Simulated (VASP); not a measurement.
# Al30Si (a cell with a defect) in VASP: further runs, part 2 of 2

VASP 6.6.1.

## Step 3: Single point, PBE

File INCAR:

```
  ALGO = Normal
  EDIFF = 1E-7
  ENCUT = 520
  GGA = PE
  ISIF = 2
  ISMEAR = -1
  LASPH = True
  LCHARG = False
  LREAL = Auto
  LWAVE = False
  NBANDS = 68
  NELM = 80
  PREC = Accurate
  SIGMA = 0.15
```

File KPOINTS:

```
k-points
0
Gamma
  2 2 2
```

File POSCAR:

```
Al30Si
1.0
    8.1000000000      0.0000000000      0.0000000000
    0.0000000000      8.1000000000      0.0000000000
    0.0000000000      0.0000000000      8.1000000000
Si Al
1 30
Direct
    0.5044243210     -0.0006314815      0.0047540741
    0.7471067901      0.2502532099      0.0017088889
    0.7466475309      0.0000911111      0.2470411111
   -0.0025819753     -0.0000397531      0.0013787654
    0.2524651852      0.2446334568     -0.0009003704
    0.5009286420      0.5000450617      0.0010330864
    0.7472064198      0.7496565432      0.0014792593
    0.2514620988      0.0001890123      0.2479364198
    0.5012455556      0.2501774074      0.2472253086
    0.7474549383      0.5000549383      0.2478993827
    0.5015032099      0.0000723457      0.4978376543
    0.7475272840      0.2509024691      0.4981828395
    0.7477286420     -0.0000846914      0.7521309877
   -0.0019929630      0.4999696296      0.0016293827
    0.2527274074      0.7558459259     -0.0011764198
   -0.0021281481      0.2508396296      0.2478070370
    0.2502553086      0.5004188889      0.2464891358
    0.5012011111      0.7497248148      0.2473875309
   -0.0012080247      0.0003255556      0.4990830864
    0.2514113580      0.2492574074      0.4994544444
    0.5014343210      0.4999643210      0.4983614815
    0.7474920988      0.7493653086      0.4978903704
    0.4990232099      0.2442137037      0.7531981481
    0.7466074074      0.4998941975      0.7503662963
   -0.0024261728      0.7496119753      0.2476077778
   -0.0012867901      0.5002254321      0.4988360494
    0.2512530864      0.7510786420      0.4992513580
   -0.0009320988      0.2491779012      0.7512271605
    0.2516693827      0.5001258025      0.7519745679
    0.4991564198      0.7552450617      0.7526187654
   -0.0010030864      0.7510527160      0.7512725926
```

Potentials or basis: VASP PAW PBE potentials, release 64 (Si, Al).

The run is started by

```console
$ cat potpaw_PBE.64/Si/POTCAR potpaw_PBE.64/Al/POTCAR > POTCAR
$ mpirun -np 1 vasp_std > vasp.out
```

Run time: 6.9 min. Hardware: 1 thread of Intel Xeon 8481C, shared host; peak memory 0.56 GiB.

The run converged. Its results:

- Free energy: -116.9192 eV
- Pressure: -1.3 GPa
- Largest force: 0.016 eV/Å
- Band gap on the k mesh: zero (bands 47 and 48 overlap by 0.93 eV)

Forces on the atoms (eV/Å):
```
Si   0.008  0.009  0.008
Al  -0.005 -0.002  0.001
Al  -0.007  0.001 -0.012
Al   0.006  0.005  0.007
Al   0.006  0.001  0.000
Al   0.006 -0.002  0.009
Al  -0.010  0.001  0.005
Al   0.010 -0.001  0.001
Al   0.000  0.001 -0.005
Al  -0.004  0.000 -0.008
Al  -0.001  0.000  0.000
Al  -0.006 -0.006 -0.008
Al  -0.001  0.002  0.002
Al  -0.005  0.003  0.006
Al  -0.001 -0.007  0.001
Al  -0.007 -0.001 -0.004
Al   0.001 -0.007  0.001
Al   0.005  0.004 -0.009
Al  -0.004 -0.005 -0.004
Al   0.009 -0.002 -0.002
Al   0.005 -0.002 -0.007
Al  -0.001  0.003 -0.003
Al  -0.005  0.008 -0.003
Al  -0.006  0.001  0.005
Al   0.000 -0.002 -0.003
Al  -0.008  0.001 -0.011
Al   0.008  0.003  0.002
Al   0.001 -0.003  0.015
Al   0.006  0.000  0.004
Al  -0.004 -0.002  0.004
Al   0.003 -0.001  0.010
```

Stress tensor (GPa, compression positive):
```
-1.15  0.00 -0.01
 0.00 -1.58  0.00
-0.01  0.00 -1.15
```

Levels at points of the mesh, in eV from the Fermi level:
| k point | band 43 | band 44 | band 45 | band 46 | band 47 | band 48 | band 49 | band 50 | band 51 | band 52 |
| --- | --- | --- | --- | --- | --- | --- | --- | --- | --- | --- |
| (0.00, 0.00, 0.00) | -0.20 | -0.16 | -0.14 | 0.41 | 0.52 | 0.55 | 0.61 | 0.64 | 0.65 | 0.67 |
| (0.50, 0.00, 0.00) | -0.59 | -0.28 | -0.24 | -0.14 | -0.09 | -0.03 | -0.01 | 0.26 | 0.37 | 0.51 |
| (0.00, 0.50, 0.00) | -0.60 | -0.31 | -0.30 | -0.04 | -0.01 | 0.01 | 0.03 | 0.04 | 0.40 | 0.51 |
| (0.00, 0.00, 0.50) | -0.59 | -0.28 | -0.24 | -0.14 | -0.09 | -0.02 | -0.01 | 0.26 | 0.37 | 0.51 |
| (0.50, 0.50, 0.00) | -0.87 | -0.86 | -0.35 | -0.11 | -0.08 | 0.49 | 1.01 | 1.02 | 1.07 | 1.13 |
| (0.00, 0.50, 0.50) | -0.87 | -0.86 | -0.35 | -0.11 | -0.08 | 0.49 | 1.01 | 1.02 | 1.07 | 1.13 |
| (0.50, 0.00, 0.50) | -0.85 | -0.79 | -0.43 | -0.11 | -0.10 | 0.53 | 1.10 | 1.16 | 1.17 | 1.18 |
| (0.50, 0.50, 0.50) | -0.45 | -0.45 | -0.43 | -0.43 | -0.41 | -0.41 | -0.38 | -0.26 | -0.14 | -0.10 |

Caveat: the k points lie up to 0.39 Å⁻¹ apart, too coarse for converged energies and pressures of a metal.

## Step 4: Single point, PBE

File INCAR:

```
ALGO     = Normal         # electronic algorithm
EDIFF    = 1E-7           # SCF threshold, eV
ENCUT    = 520            # plane-wave cutoff, eV
GGA      = PE             # functional
ISIF     = 2              # what is computed and relaxed
ISMEAR   = -1             # smearing method
LASPH    = T              # aspherical terms in the spheres
LCHARG   = F              # write CHGCAR
LREAL    = Auto         
LWAVE    = F              # write WAVECAR
NBANDS   = 68             # bands
NELM     = 80             # most SCF steps
PREC     = Accurate       # precision mode
SIGMA    = 0.15           # smearing width, eV
```

KPOINTS is that of step 3.

File POSCAR:

```
Al30Si
1.0
    8.1000000000      0.0000000000      0.0000000000
    0.0000000000      8.1000000000      0.0000000000
    0.0000000000      0.0000000000      8.1000000000
Si Al
1 30
Direct
    0.4407774074      0.0000425926     -0.0590801235
    0.7461125926      0.2485455556      0.0029871605
    0.7471758025      0.0000413580      0.2473376543
    0.0003597531      0.0000406173     -0.0021787654
    0.2473755556      0.2568501235      0.0001362963
    0.5009008642      0.5000434568      0.0010654321
    0.7461090123      0.7515369136      0.0029898765
    0.2571164198      0.0000397531      0.2431020988
    0.5028285185      0.2485406173      0.2462738272
    0.7506107407      0.5000427160      0.2507696296
    0.4976539506      0.0000408642      0.5005288889
    0.7491624691      0.2507040741      0.5005979012
    0.7429319753      0.0000411111      0.7572843210
   -0.0052313580      0.5000409877      0.0026345679
    0.2473672840      0.7432209877      0.0001367901
    0.0004388889      0.2507069136      0.2493207407
    0.2500165432      0.5000401235      0.2516535802
    0.5028272840      0.7515433333      0.2462683951
    0.0003462963      0.0000386420      0.5005069136
    0.2496091358      0.2499543210      0.4992760494
    0.5024737037      0.5000414815      0.4949191358
    0.7491608642      0.7493767901      0.5005993827
    0.4999822222      0.2568653086      0.7475280247
    0.7514995062      0.5000429630      0.7501755556
    0.0004404938      0.7493716049      0.2493232099
   -0.0004641975      0.5000407407      0.4996972840
    0.2496049383      0.7501213580      0.4992772840
   -0.0008814815      0.2499500000      0.7497730864
    0.2503777778      0.5000407407      0.7505390123
    0.4999797531      0.7432085185      0.7475255556
   -0.0008830864      0.7501280247      0.7497706173
```

The run is started by

```console
$ cat potpaw_PBE.64/Si/POTCAR potpaw_PBE.64/Al/POTCAR > POTCAR
$ mpirun -np 1 vasp_std > vasp.out
```

Wall time 7.2 min (1 thread of Intel Xeon 8481C, shared host); peak memory 0.56 GiB.

The run converged. Its results:

| Quantity | Value |
| --- | --- |
| Free energy | -116.5955 eV |
| Pressure | -1.1 GPa |
| Largest force | 0.552 eV/Å |
| Band gap on the k mesh | zero (bands 47 and 48 overlap by 0.88 eV) |

Forces in eV/Å, atoms in the order of the input:
```
Si   0.390  0.000  0.390
Al  -0.028 -0.010 -0.005
Al  -0.017  0.000 -0.017
Al  -0.052  0.000  0.019
Al  -0.006 -0.037 -0.029
Al  -0.002  0.000  0.000
Al  -0.028  0.009 -0.005
Al  -0.014  0.000 -0.011
Al  -0.004 -0.009 -0.029
Al  -0.014  0.000 -0.012
Al   0.019  0.000 -0.052
Al  -0.013 -0.001 -0.008
Al  -0.011  0.000 -0.015
Al  -0.009  0.000 -0.007
Al  -0.005  0.037 -0.029
Al  -0.008  0.000 -0.014
Al   0.001  0.000 -0.024
Al  -0.004  0.009 -0.029
Al  -0.019  0.000 -0.017
Al  -0.002 -0.003 -0.026
Al  -0.006  0.000 -0.010
Al  -0.014  0.001 -0.008
Al  -0.030 -0.036 -0.006
Al  -0.022 -0.001  0.001
Al  -0.008  0.001 -0.015
Al  -0.005  0.000 -0.004
Al  -0.002  0.004 -0.027
Al  -0.027 -0.004 -0.002
Al  -0.004  0.000 -0.003
Al  -0.030  0.038 -0.006
Al  -0.027  0.004 -0.002
```

Levels at points of the mesh, in eV from the Fermi level:
| k point | band 45 | band 46 | band 47 | band 48 | band 49 | band 50 |
| --- | --- | --- | --- | --- | --- | --- |
| (0.00, 0.00, 0.00) | -0.18 | 0.31 | 0.48 | 0.58 | 0.66 | 0.67 |
| (0.50, 0.00, 0.00) | -0.29 | -0.04 | -0.01 | 0.04 | 0.08 | 0.14 |
| (0.00, 0.50, 0.00) | -0.09 | -0.06 | -0.05 | -0.04 | 0.00 | 0.08 |
| (0.00, 0.00, 0.50) | -0.29 | -0.04 | -0.01 | 0.04 | 0.08 | 0.14 |
| (0.50, 0.50, 0.00) | -0.25 | -0.16 | -0.12 | 0.35 | 0.90 | 0.98 |
| (0.00, 0.50, 0.50) | -0.25 | -0.16 | -0.12 | 0.35 | 0.90 | 0.98 |
| (0.50, 0.00, 0.50) | -0.29 | -0.12 | -0.09 | 0.37 | 1.01 | 1.04 |
| (0.50, 0.50, 0.50) | -0.45 | -0.44 | -0.41 | -0.40 | -0.35 | -0.23 |

Caveat: the k points lie up to 0.39 Å⁻¹ apart, too coarse for converged energies and pressures of a metal.

## Step 5: Relaxation of the atoms, PBE

File INCAR:

```
PREC = Accurate
ENCUT = 450
EDIFF = 1E-7
ISMEAR = -1
SIGMA = 0.15
LREAL = Auto
LASPH = T
NELM = 120
ALGO = Normal
ISIF = 2
LWAVE = F
LCHARG = F
GGA = PE
IBRION = 2
NSW = 80
EDIFFG = -0.03
GGA_COMPAT = F
NELMIN = 4
KPAR = 2
NCORE = 2
```

File KPOINTS:

```
Automatic mesh
0
Gamma
  2 2 2
```

File POSCAR:

```
Al30Si
1.0
    8.1000000000      0.0000000000      0.0000000000
    0.0000000000      8.1000000000      0.0000000000
    0.0000000000      0.0000000000      8.1000000000
Si Al
1 30
Direct
    0.4909369000     -0.0017045000     -0.0029565000
    0.7487757000      0.2517906000      0.0000282000
    0.7519276000     -0.0005562000      0.2503816000
    0.0022197000     -0.0084606000      0.0012341000
    0.2454301000      0.2544213000     -0.0002318000
    0.5067664000      0.4999844000      0.0043706000
    0.7451544000      0.7514000000     -0.0087575000
    0.2487769000     -0.0033357000      0.2528085000
    0.5046453000      0.2449684000      0.2500116000
    0.7520520000      0.5011594000      0.2536412000
    0.4990398000     -0.0029376000      0.4975868000
    0.7520102000      0.2530519000      0.5064906000
    0.7495637000     -0.0041048000      0.7524338000
    0.0018136000      0.4946730000      0.0009815000
    0.2512596000      0.7529237000      0.0038703000
   -0.0087382000      0.2524500000      0.2463450000
    0.2474150000      0.4991376000      0.2538541000
    0.4937522000      0.7507641000      0.2520802000
    0.0011748000      0.0058506000      0.5034355000
    0.2547364000      0.2549081000      0.4956239000
    0.5006711000      0.5036676000      0.4943069000
    0.7475512000      0.7543507000      0.5014213000
    0.4994494000      0.2475408000      0.7495721000
    0.7542821000      0.5003332000      0.7555648000
   -0.0013726000      0.7476478000      0.2426076000
   -0.0033818000      0.5058356000      0.4940795000
    0.2507943000      0.7449308000      0.4942061000
    0.0045261000      0.2483949000      0.7508983000
    0.2484809000      0.4992352000      0.7473240000
    0.4987337000      0.7468936000      0.7484133000
   -0.0040739000      0.7564430000      0.7493604000
```

The run is started by

```console
$ cat potpaw_PBE.64/Si/POTCAR potpaw_PBE.64/Al/POTCAR > POTCAR
$ mpirun -np 4 vasp_std > vasp.out
```

Run time: 11 min. Hardware: 4 MPI ranks of AMD EPYC 9755, shared host; peak memory 0.31 GiB.

It converged, with:

| Property | Result |
| --- | --- |
| Free energy | -116.9164 eV |
| Energy gained by relaxing | 7.5 meV/atom |
| Ionic steps | 9 |
| Pressure after relaxing | -1.3 GPa |
| Largest force after relaxing | 0.028 eV/Å |
| Band gap on the k mesh | zero (bands 47 and 48 overlap by 0.93 eV) |

Forces in eV/Å, atoms in the order of the input:
```
Si   0.019  0.007  0.015
Al  -0.016  0.012  0.013
Al   0.000  0.009  0.007
Al  -0.003 -0.006  0.007
Al   0.002  0.007 -0.026
Al  -0.005  0.011  0.003
Al   0.000 -0.012  0.001
Al   0.004 -0.004  0.018
Al   0.002  0.012 -0.014
Al   0.013 -0.001  0.008
Al   0.012 -0.010 -0.008
Al   0.004  0.010 -0.008
Al   0.023 -0.010 -0.011
Al   0.017  0.004 -0.002
Al   0.001  0.013 -0.001
Al  -0.006 -0.010  0.004
Al  -0.016  0.002 -0.001
Al   0.009 -0.006 -0.012
Al   0.010 -0.003 -0.003
Al  -0.016 -0.005  0.018
Al  -0.011 -0.007  0.013
Al  -0.004 -0.004  0.002
Al  -0.007 -0.004 -0.007
Al  -0.003  0.003 -0.010
Al   0.001 -0.011  0.002
Al   0.004  0.008 -0.001
Al  -0.013 -0.005  0.021
Al  -0.011  0.004 -0.015
Al   0.000  0.001 -0.004
Al  -0.006  0.008  0.006
Al  -0.004 -0.015 -0.015
```

Stress tensor (GPa, compression positive):
```
-1.16  0.00 -0.01
 0.00 -1.58  0.00
-0.01  0.00 -1.14
```

The path:
```csv
step,energy change (eV),largest force (eV/Å),pressure (GPa)
1,0.0000,0.5274,-1.09
2,-0.1029,0.3410,-1.19
3,-0.1822,0.1860,-1.27
4,-0.1824,0.1873,-1.27
5,-0.2037,0.1329,-1.29
6,-0.2200,0.1170,-1.29
7,-0.2264,0.0662,-1.29
8,-0.2301,0.0542,-1.29
9,-0.2324,0.0277,-1.29
```

Final structure:
```
Si Al
1.0
     8.10000    0.00000    0.00000
     0.00000    8.10000    0.00000
     0.00000    0.00000    8.10000
Si Al
1 30
Cartesian
  4.0755 8.0964 0.0323
  6.0544 2.0213 0.0110
  6.0440 8.0988 1.9959
  8.0820 0.0015 0.0125
  2.0471 1.9827 0.0025
  4.0614 4.0453 0.0100
  6.0464 6.0775 0.0113
  2.0349 0.0006 2.0034
  4.0649 2.0190 2.0033
  6.0498 4.0505 2.0030
  4.0549 0.0026 4.0381
  6.0538 2.0266 4.0382
  6.0470 0.0029 6.0969
  8.0765 4.0504 0.0166
  2.0474 6.1120 8.0923
  8.0801 2.0345 2.0079
  2.0319 4.0506 1.9950
  4.0591 6.0784 2.0021
  8.0886 0.0044 4.0441
  2.0437 2.0242 4.0376
  4.0706 4.0519 4.0296
  6.0563 6.0749 4.0320
  4.0405 1.9861 6.1028
  6.0498 4.0491 6.0808
  8.0795 6.0732 2.0040
  8.0866 4.0500 4.0411
  2.0386 6.0819 4.0364
  0.0039 2.0150 6.0936
  2.0405 4.0499 6.0915
  4.0427 6.1112 6.0941
  8.0959 6.0897 6.0922
```

Levels at points of the mesh, in eV from the Fermi level:
| k point | band 45 | band 46 | band 47 | band 48 | band 49 | band 50 |
| --- | --- | --- | --- | --- | --- | --- |
| (0.00, 0.00, 0.00) | -0.15 | 0.42 | 0.52 | 0.55 | 0.61 | 0.63 |
| (0.50, 0.00, 0.00) | -0.24 | -0.14 | -0.09 | -0.02 | 0.00 | 0.26 |
| (0.00, 0.50, 0.00) | -0.30 | -0.04 | -0.01 | 0.02 | 0.03 | 0.04 |
| (0.00, 0.00, 0.50) | -0.25 | -0.14 | -0.09 | -0.03 | 0.00 | 0.26 |
| (0.50, 0.50, 0.00) | -0.35 | -0.11 | -0.07 | 0.49 | 1.01 | 1.02 |
| (0.00, 0.50, 0.50) | -0.35 | -0.12 | -0.07 | 0.49 | 1.01 | 1.02 |
| (0.50, 0.00, 0.50) | -0.44 | -0.11 | -0.10 | 0.54 | 1.10 | 1.16 |
| (0.50, 0.50, 0.50) | -0.43 | -0.43 | -0.41 | -0.41 | -0.37 | -0.27 |

Caveat: the k points lie up to 0.39 Å⁻¹ apart, too coarse for converged energies and pressures of a metal.

## Step 6: The runs side by side

```tsv
task	cell	cutoff (eV)	gap on the mesh (eV)	pressure (GPa)	largest force (eV/Å)
single point	as given, atomic positions A	520	none	-1.2	0.46
single point	as given, atomic positions B	520	none	-1.3	0.02
single point	as given, atomic positions C	520	none	-1.1	0.55
relaxation of the atoms	atoms relaxed, atomic positions D	450	none	-1.3	0.03
```

Alike in all rows: level PBE; potentials or basis VASP PAW PBE potentials, release 64 (Si, Al); no spin polarisation; k mesh 2 × 2 × 2; smearing fermi-dirac 0.15 eV.

Caveats: all runs use coarse meshes.

Absolute energies hang on the potentials; compare differences alone.
